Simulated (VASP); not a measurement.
# Sr (P6_3/mmc) in VASP: further runs

Runs on Sr. Level: revPBE. Tasks: single point.

All numbers are computed with VASP 6.6.1; they aren't measurements. Logs are shortened: lines on timing, memory, paths and dates and some standing lists are left out, and cuts for length are marked.

**1. The cell of the first run**

It takes space group P6_3/mmc (No. 194, hexagonal). The conventional cell has a = 4.336 Å, b = 4.336 Å, c = 14.193 Å, α = 90.00°, β = 90.00°, γ = 120.00°. Within 5.7 Å of Sr (site symmetry -3m) lie 12 Sr at 4.34 Å. Sr (site symmetry -6m2) has 12 Sr at 4.34 Å within 5.7 Å.

This isn't the form of Sr at room conditions, which is fcc.

**2. Single point, revPBE**

INCAR

```
SYSTEM = Sr
PREC = Accurate
ENCUT = 520
EDIFF = 1E-7
ISMEAR = -1
SIGMA = 0.1
LREAL = .False.
LASPH = .True.
NELM = 80
ALGO = Normal
ISIF = 2
LWAVE = .False.
LCHARG = .False.
GGA = RE
NBANDS = 28
```

KPOINTS

```
regular mesh
0
Gamma
  9 9 3
  0 0 0
```

POSCAR

```
Sr
1.0
    4.3356383655      0.0000000000      0.0000000000
   -2.1678191827      3.7547729661      0.0000000000
    0.0000000000      0.0000000000     14.1927275774
Sr
4
Direct
    1.0000000000      1.0000000000      1.0000000000
    0.0000000000      0.0000000000      0.5000000000
    0.3333333333      0.6666666667      0.2500000000
    0.6666666667      0.3333333333      0.7500000000
```

Potentials or basis: VASP PAW PBE potentials, release 64 (Sr_sv).

On the command line:

```console
cat potpaw_PBE.64/Sr_sv/POTCAR > POTCAR
mpirun -np 1 vasp_std > vasp.out
```

OUTCAR:

```text
SYSTEM = Sr
   PREC = Accurate
   ENCUT = 520
   EDIFF = 1E-7
   ISMEAR = -1
   LREAL = .False.
   LASPH = .True.
   NELM = 80
   ISIF = 2
   GGA = RE

 ion  position               nearest neighbor table
   1  0.000  0.000  0.000-   3 4.34   4 4.34   3 4.34   4 4.34   4 4.34   3 4.34
   2  0.000  0.000  0.500-   3 4.34   4 4.34   3 4.34   4 4.34   4 4.34   3 4.34
   3  0.333  0.667  0.250-   1 4.34   2 4.34   1 4.34   2 4.34   1 4.34   2 4.34
   4  0.667  0.333  0.750-   1 4.34   2 4.34   1 4.34   2 4.34   1 4.34   2 4.34

  LATTYP: Found a hexagonal cell.
 ALAT       =     4.3356383655
 C/A-ratio  =     3.2735035492

  Lattice vectors:

 A1 = (   4.3356383655,   0.0000000000,   0.0000000000)
 A2 = (  -2.1678191827,   3.7547729661,   0.0000000000)
 A3 = (   0.0000000000,   0.0000000000,  14.1927275774)

Analysis of symmetry for initial positions (statically):
=====================================================================
 Subroutine PRICEL returns:
 Original cell was already a primitive cell.

 Routine SETGRP: Setting up the symmetry group for a
 hexagonal supercell.

 Subroutine GETGRP returns: Found 24 space group operations
 (whereof 12 operations were pure point group operations)
 out of a pool of 24 trial point group operations.

The static configuration has the point symmetry D_3d.
 The point group associated with its full space group is D_6h.

Analysis of symmetry for dynamics (positions and initial velocities):
=====================================================================
 Subroutine PRICEL returns:
 Original cell was already a primitive cell.

 Routine SETGRP: Setting up the symmetry group for a
 hexagonal supercell.

 Subroutine GETGRP returns: Found 24 space group operations
 (whereof 12 operations were pure point group operations)
 out of a pool of 24 trial point group operations.

The dynamic configuration has the point symmetry D_3d.
 The point group associated with its full space group is D_6h.

 Subroutine INISYM returns: Found 24 space group operations
 (whereof 12 operations are pure point group operations),
 and found     1 'primitive' translations

----------------------------------------------------------------------------------------

                                     Primitive cell

  volume of cell :     231.0482

  direct lattice vectors                    reciprocal lattice vectors
[... 88 lines left out ...]
   ENCUT  =  520.0 eV  38.22 Ry    6.18 a.u.   8.06  8.06 26.39*2*pi/ulx,y,z
   NELM   =     80;   NELMIN=  2; NELMDL= -5     # of ELM steps
   EDIFF  = 0.1E-06   stopping-criterion for ELM
   LREAL  =      F    real-space projection
   EDIFFG = 0.1E-05   stopping-criterion for IOM
   NSW    =      0    number of steps for IOM
   IBRION =     -1    ionic relax: 0-MD 1-quasi-New 2-CG
   NFREE  =      0    steps in history (QN), initial steepest desc. (CG)
   ISIF   =      2    stress and relaxation
   ISYM   =      2    0-nonsym 1-usesym 2-fastsym
   POTIM  = 0.5000    time-step for ionic-motion
   TEBEG  =    0.0;   TEEND  =   0.0 temperature during run
   PSTRESS=    0.0 pullay stress
   NELECT =      40.0000    total number of electrons
   NUPDOWN=      -1.0000    fix difference up-down
   EMIN   =  10.00;   EMAX   =-10.00  energy-range for DOS
   EFERMI =   0.00;   METHOD = LEGACY
   ISMEAR =    -1;   SIGMA  =   0.10  broadening in eV -4-tet -1-fermi 0-gaus
   EFERMI_NEDOS =   21; number of points for ismear=-14 and -15
   IALGO  =     38    algorithm
   IMIX   =      4    mixing-type and parameters
     AMIX     =   0.40;   BMIX     =  1.00
     AMIX_MAG =   1.60;   BMIX_MAG =  1.00
  volume/ion in A,a.u.               =      57.76       389.80
  Fermi-wavevector in a.u.,A,eV,Ry     =   0.912418  1.724220 11.326946  0.832507
  Thomas-Fermi vector in A             =   2.036812
   LORBIT       =      0    0 simple, 1 ext, 2 COOP (PROOUT), +10 PAW based schemes
   GGA     = RE    functional components
   LHFCALC =     F    Hartree Fock is set to
   AEXX    =    0.0000 exact exchange contribution
   IVDW    =     0    specifies the selected vdW correction
   LEPSILON=     F    determine dielectric tensor
   LRPA    =     F    only Hartree local field effects (RPA)
 non-spin polarized calculation
  energy-cutoff  :      520.00
  volume of cell :      231.05
 maximum number of plane-waves:      6247
   NGX = 17   NGY = 17   NGZ = 53

 number of electron      40.0000001 magnetization

 Free energy of the ion-electron system (eV)
  ---------------------------------------------------
  ext. energy  EPLUGINS =         0.00000000
  ---------------------------------------------------
  free energy    TOTEN  =        -6.00290065 eV

  energy without entropy =       -5.81404320  energy(sigma->0) =       -5.90847192

 E-fermi :   1.4762     XC(G=0):  -7.1182

 val. band max:        1.4761173138   @ k =   0.0000   0.0000   0.0000
 cond. band min:       1.5020234199   @ k =   0.3333   0.3333   0.3333
 fundamental gap:      0.0259061061
 Fermi energy:         1.4762378212

 k-point     1 :       0.0000    0.0000    0.0000
  band No.  band energies     occupation
      1     -35.2501      2.00000
      2     -35.2452      2.00000
      3     -35.2443      2.00000
      4     -35.2393      2.00000
      5     -17.3065      2.00000
      6     -17.2284      2.00000
[... 733 lines left out ...]
     27       2.3500      0.00032
     28       2.6328      0.00002

------------------------ aborting loop because EDIFF is reached ----------------------------------------

  FORCE on cell =-STRESS in cart. coord.  units (eV):
  Direction    XX          YY          ZZ          XY          YZ          ZX
  --------------------------------------------------------------------------------------
  -------------------------------------------------------------------------------------
  Total        0.0160202      0.0160202      0.0170626      0.0000000      0.0000000      0.0000000
  in kB        0.1110899      0.1110899      0.1183186      0.0000000      0.0000000      0.0000000
  external PRESSURE =       0.1134995 kB  Pullay stress =       0.0000000 kB

 VOLUME and BASIS-vectors are now :
 -----------------------------------------------------------------------------
  energy-cutoff  :      520.00
  volume of cell :      231.05
      direct lattice vectors                 reciprocal lattice vectors
     4.335638366  0.000000000  0.000000000     0.230646543  0.133163844  0.000000000
    -2.167819183  3.754772966  0.000000000     0.000000000  0.266327687  0.000000000
     0.000000000  0.000000000 14.192727577     0.000000000  0.000000000  0.070458620

 POSITION                                       TOTAL-FORCE (eV/Angst)
 -----------------------------------------------------------------------------------
      0.00000      0.00000      0.00000         0.000000      0.000000      0.000000
      0.00000      0.00000      7.09636         0.000000      0.000000      0.000000
     -0.00000      2.50318      3.54818        -0.000000      0.000000      0.000000
      2.16782      1.25159     10.64455         0.000000     -0.000000     -0.000000
 -----------------------------------------------------------------------------------
    total drift:                               -0.000000      0.000000      0.000000

  FREE ENERGIE OF THE ION-ELECTRON SYSTEM (eV)
  ---------------------------------------------------
  free  energy   TOTEN  =        -6.0029006532 eV

  energy  without entropy=       -5.8140431963  energy(sigma->0) =       -5.90847192
```

OSZICAR:

```text
N       E                     dE             d eps       ncg     rms          rms(c)
DAV:   1     0.261036311608E+03    0.26104E+03   -0.18133E+04  1360   0.121E+03
DAV:   2     0.161671930535E+02   -0.24487E+03   -0.24163E+03  1612   0.284E+02
DAV:   3    -0.473962441837E+01   -0.20907E+02   -0.20640E+02  2108   0.586E+01
DAV:   4    -0.590728359802E+01   -0.11677E+01   -0.11638E+01  1952   0.131E+01
DAV:   5    -0.595600073167E+01   -0.48717E-01   -0.48693E-01  1956   0.242E+00    0.216E+01
DAV:   6    -0.598187021382E+01   -0.25869E-01   -0.52424E-02  1752   0.184E+00    0.121E+01
DAV:   7    -0.600186537328E+01   -0.19995E-01   -0.68206E-02  1568   0.227E+00    0.738E-01
DAV:   8    -0.600267391087E+01   -0.80854E-03   -0.79072E-03  1964   0.438E-01    0.155E-01
DAV:   9    -0.600281812512E+01   -0.14421E-03   -0.46005E-04  1920   0.823E-02    0.702E-02
DAV:  10    -0.600290131229E+01   -0.83187E-04   -0.49555E-05  1648   0.474E-02    0.360E-02
DAV:  11    -0.600290206341E+01   -0.75112E-06   -0.32008E-06  1976   0.889E-03    0.785E-03
DAV:  12    -0.600290074643E+01    0.13170E-05   -0.58586E-07  1712   0.498E-03    0.186E-03
DAV:  13    -0.600290065320E+01    0.93235E-07   -0.21613E-07  1188   0.269E-03
   1 F= -.60029007E+01 E0= -.59084719E+01  d E =-.188857E+00
```

stdout:

```text
POSCAR found type information on POSCAR Sr
 POSCAR found :  1 types and       4 ions
 scaLAPACK will be used
 -----------------------------------------------------------------------------
|                                                                             |
|                                                                             |
|     You enforced a specific xc type in the INCAR file but a different       |
|     I HOPE YOU KNOW WHAT YOU ARE DOING!                                     |
|                                                                             |
 -----------------------------------------------------------------------------

 LDA part: xc-table for (Slater+PW92), standard interpolation
 POSCAR, INCAR and KPOINTS ok, starting setup
 FFT: planning ... GRIDC
 FFT: planning ... GRID_SOFT
 FFT: planning ... GRID
 WAVECAR not read
 entering main loop
```

Run time: 5 min. Hardware: 1 thread of Oxide Virtual Turin-like, shared host; peak memory 0.34 GiB.

Results:

* Free energy: -6.0029 eV
* Pressure: 0.0 GPa
* Band gap on the k mesh: zero (bands 20 and 21 overlap by 0.20 eV)

Caveat: the PAW data sets were made with another functional, which shifts forces and pressure a little.

**3. Single point, revPBE (50.83 Å³/atom)**

This run uses another cell than the first one, of 50.83 Å³/atom.

INCAR

```
SYSTEM = Sr
  ALGO = Normal
  EDIFF = 1E-7
  ENCUT = 520
  GGA = RE
  ISIF = 2
  ISMEAR = -1
  LASPH = .TRUE.
  LCHARG = .FALSE.
  LREAL = .FALSE.
  LWAVE = .FALSE.
  NBANDS = 28
  NELM = 100
  PREC = Accurate
  SIGMA = 0.1
```

KPOINTS

```
k-points
0
G
  10 10 3
  0 0 0
```

POSCAR

```
Sr
1.0
    4.1547727515      0.0000000000      0.0000000000
   -2.0773863757      3.5981387497      0.0000000000
    0.0000000000      0.0000000000     13.6006633481
Sr
4
Direct
    1.0000000000      1.0000000000      1.0000000000
    0.0000000000      0.0000000000      0.5000000000
    0.3333333333      0.6666666667      0.2500000000
    0.6666666667      0.3333333333      0.7500000000
```

Potentials or basis: VASP PAW PBE potentials, release 64 (Sr_sv).

On the command line:

```console
cat potpaw_PBE.64/Sr_sv/POTCAR > POTCAR
mpirun -np 1 vasp_std > vasp.out
```

OUTCAR:

```text
SYSTEM = Sr
   EDIFF = 1E-7
   ENCUT = 520
   GGA = RE
   ISIF = 2
   ISMEAR = -1
   LASPH = .TRUE.
   LREAL = .FALSE.
   NELM = 100
   PREC = Accurate

 ion  position               nearest neighbor table
   1  0.000  0.000  0.000-   3 4.16   4 4.16   3 4.16   4 4.16   4 4.16   3 4.16
   2  0.000  0.000  0.500-   3 4.16   4 4.16   3 4.16   4 4.16   4 4.16   3 4.16
   3  0.333  0.667  0.250-   1 4.16   2 4.16   1 4.16   2 4.16   1 4.16   2 4.16
   4  0.667  0.333  0.750-   1 4.16   2 4.16   1 4.16   2 4.16   1 4.16   2 4.16

  LATTYP: Found a hexagonal cell.
 ALAT       =     4.1547727515
 C/A-ratio  =     3.2735035492
[... 944 lines left out ...]
  --------------------------------------------------------------------------------------
  -------------------------------------------------------------------------------------
  Total        2.1745414      2.1745414      2.2523107      0.0000000     -0.0000000      0.0000000
  in kB       17.1353506     17.1353506     17.7481710      0.0000000     -0.0000000      0.0000000
  external PRESSURE =      17.3396241 kB  Pullay stress =       0.0000000 kB

 VOLUME and BASIS-vectors are now :
 -----------------------------------------------------------------------------
  energy-cutoff  :      520.00
  volume of cell :      203.32
      direct lattice vectors                 reciprocal lattice vectors
     4.154772752  0.000000000  0.000000000     0.240687051  0.138960734  0.000000000
    -2.077386376  3.598138750  0.000000000     0.000000000  0.277921467  0.000000000
     0.000000000  0.000000000 13.600663348     0.000000000  0.000000000  0.073525825

 POSITION                                       TOTAL-FORCE (eV/Angst)
 -----------------------------------------------------------------------------------
      0.00000      0.00000      0.00000        -0.000000      0.000000      0.000000
      0.00000      0.00000      6.80033        -0.000000      0.000000      0.000000
     -0.00000      2.39876      3.40017         0.000000     -0.000000     -0.000000
      2.07739      1.19938     10.20050        -0.000000      0.000000      0.000000
 -----------------------------------------------------------------------------------
    total drift:                                0.000000      0.000000      0.000000

  FREE ENERGIE OF THE ION-ELECTRON SYSTEM (eV)
  ---------------------------------------------------
  free  energy   TOTEN  =        -5.8667390699 eV

  energy  without entropy=       -5.6934680447  energy(sigma->0) =       -5.78010356
```

OSZICAR:

```text
N       E                     dE             d eps       ncg     rms          rms(c)
DAV:   1     0.257328837787E+03    0.25733E+03   -0.18576E+04  1584   0.123E+03
DAV:   2     0.154780670062E+02   -0.24185E+03   -0.23828E+03  1860   0.283E+02
DAV:   3    -0.473288665400E+01   -0.20211E+02   -0.19949E+02  2524   0.583E+01
DAV:   4    -0.580126619639E+01   -0.10684E+01   -0.10643E+01  2244   0.127E+01
DAV:   5    -0.584757611688E+01   -0.46310E-01   -0.46291E-01  2284   0.232E+00    0.235E+01
DAV:   6    -0.585697499562E+01   -0.93989E-02   -0.45418E-02  2040   0.173E+00    0.134E+01
DAV:   7    -0.586608354351E+01   -0.91085E-02   -0.61291E-02  1820   0.218E+00    0.666E-01
DAV:   8    -0.586656721210E+01   -0.48367E-03   -0.68628E-03  2308   0.364E-01    0.125E-01
DAV:   9    -0.586667423952E+01   -0.10703E-03   -0.30583E-04  2220   0.627E-02    0.743E-02
DAV:  10    -0.586673711281E+01   -0.62873E-04   -0.35901E-05  1972   0.419E-02    0.472E-02
DAV:  11    -0.586674026291E+01   -0.31501E-05   -0.37019E-06  2368   0.102E-02    0.831E-03
DAV:  12    -0.586673911774E+01    0.11452E-05   -0.36865E-07  1564   0.410E-03    0.286E-03
DAV:  13    -0.586673906992E+01    0.47828E-07   -0.23703E-07  1420   0.277E-03
   1 F= -.58667391E+01 E0= -.57801036E+01  d E =-.173271E+00
```

stdout:

```text
POSCAR found type information on POSCAR Sr
 POSCAR found :  1 types and       4 ions
 scaLAPACK will be used
 -----------------------------------------------------------------------------
|                                                                             |
|                                                                             |
|     You enforced a specific xc type in the INCAR file but a different       |
|     I HOPE YOU KNOW WHAT YOU ARE DOING!                                     |
|                                                                             |
 -----------------------------------------------------------------------------

 LDA part: xc-table for (Slater+PW92), standard interpolation
 POSCAR, INCAR and KPOINTS ok, starting setup
 FFT: planning ... GRIDC
 FFT: planning ... GRID_SOFT
 FFT: planning ... GRID
 WAVECAR not read
 entering main loop
```

Run time: 5.5 min. Hardware: 1 thread of Oxide Virtual Turin-like, shared host; peak memory 0.34 GiB.

Results:

```
Free energy            : -5.8667 eV
Pressure               : 1.7 GPa
Band gap on the k mesh : zero (bands 20 and 21 overlap by 0.08 eV)
```

Levels at points of the mesh, in eV from the Fermi level:
```csv
k point,band 18,band 19,band 20,band 21,band 22,band 23
"(0.00, 0.00, 0.00)",-2.74,-2.74,-1.13,0.15,1.31,1.34
"(0.50, 0.00, 0.00)",-0.85,-0.72,-0.60,0.10,0.28,0.32
```

Caveat: the PAW data sets were made with another functional, which shifts forces and pressure a little.

**4. Single point, revPBE (53.14 Å³/atom)**

This run uses another cell than the first one, of 53.14 Å³/atom.

INCAR

```
ALGO = Normal
EDIFF = 1E-6
ENCUT = 520
GGA = RE
ISIF = 2
ISMEAR = -1
LASPH = True
LCHARG = True
LELF = True
LREAL = False
LVHAR = True
LWAVE = False
NBANDS = 28
NELM = 60
PREC = Accurate
SIGMA = 0.1
```

KPOINTS

```
k-points
0
Gamma
  10 10 3
```

POSCAR

```
Sr
1.0
    4.2167934288      0.0000000000      0.0000000000
   -2.1083967144      3.6518502318      0.0000000000
    0.0000000000      0.0000000000     13.8036882554
Sr
4
Direct
    1.0000000000      1.0000000000      1.0000000000
    0.0000000000      0.0000000000      0.5000000000
    0.3333333333      0.6666666667      0.2500000000
    0.6666666667      0.3333333333      0.7500000000
```

On the command line:

```console
cat potpaw_PBE.64/Sr_sv/POTCAR > POTCAR
mpirun -np 1 vasp_std > vasp.out
```

It took 4.5 min on 1 thread of Oxide Virtual Turin-like, shared host; peak memory 0.35 GiB.

It converged, with:

```
Free energy            : -5.9473 eV
Pressure               : 1.1 GPa
Band gap on the k mesh : zero (bands 20 and 21 overlap by 0.11 eV)
```

Levels at points of the mesh, in eV from the Fermi level:
| k point | band 16 | band 17 | band 18 | band 19 | band 20 | band 21 | band 22 | band 23 | band 24 | band 25 |
| --- | --- | --- | --- | --- | --- | --- | --- | --- | --- | --- |
| (0.00, 0.00, 0.00) | -18.45 | -3.67 | -2.71 | -2.70 | -1.11 | 0.09 | 1.30 | 1.32 | 2.29 | 2.29 |
| (0.50, 0.00, 0.00) | -18.48 | -1.09 | -0.81 | -0.73 | -0.58 | 0.09 | 0.28 | 0.31 | 0.34 | 1.25 |

Caveat: the PAW data sets were made with another functional, which shifts forces and pressure a little.

**5. Single point, revPBE (55.45 Å³/atom)**

This run uses another cell than the first one, of 55.45 Å³/atom.

INCAR

```
PREC     = Accurate       # precision mode
ENCUT    = 520            # plane-wave cutoff, eV
EDIFF    = 1E-6           # SCF threshold, eV
ISMEAR   = -1             # smearing method
SIGMA    = 0.1            # smearing width, eV
LREAL    = False          # projectors in reciprocal space
LASPH    = True           # aspherical terms in the spheres
NELM     = 60             # most SCF steps
ALGO     = Normal         # electronic algorithm
ISIF     = 2              # what is computed and relaxed
LWAVE    = False          # write WAVECAR
LCHARG   = True           # write CHGCAR
GGA      = RE             # functional
LELF     = True           # ELF
LVHAR    = True         
NBANDS   = 28             # bands
```

KPOINTS

```
regular mesh
0
Gamma
  10 10 3
```

POSCAR

```
Sr
1.0
    4.2770414747      0.0000000000      0.0000000000
   -2.1385207373      3.7040265702      0.0000000000
    0.0000000000      0.0000000000     14.0009104477
Sr
4
Direct
    1.0000000000      1.0000000000      1.0000000000
    0.0000000000      0.0000000000      0.5000000000
    0.3333333333      0.6666666667      0.2500000000
    0.6666666667      0.3333333333      0.7500000000
```

On the command line:

```console
cat potpaw_PBE.64/Sr_sv/POTCAR > POTCAR
mpirun -np 1 vasp_std > vasp.out
```

Wall time 4.6 min (1 thread of Oxide Virtual Turin-like, shared host); peak memory 0.35 GiB.

Results (log left out):

| Property | Result |
| --- | --- |
| Free energy | -5.9923 eV |
| Pressure | 0.5 GPa |
| Band gap on the k mesh | zero (bands 20 and 21 overlap by 0.13 eV) |

Levels at points of the mesh, in eV from the Fermi level:
| k point | band 18 | band 19 | band 20 | band 21 | band 22 | band 23 |
| --- | --- | --- | --- | --- | --- | --- |
| (0.00, 0.00, 0.00) | -2.67 | -2.67 | -1.08 | 0.04 | 1.29 | 1.30 |
| (0.50, 0.00, 0.00) | -0.77 | -0.73 | -0.56 | 0.07 | 0.23 | 0.33 |

Caveat: the PAW data sets were made with another functional, which shifts forces and pressure a little.

[end of part 1 of 2]

The gap in the log of VASP goes by the Fermi energy; the results here count the filled bands.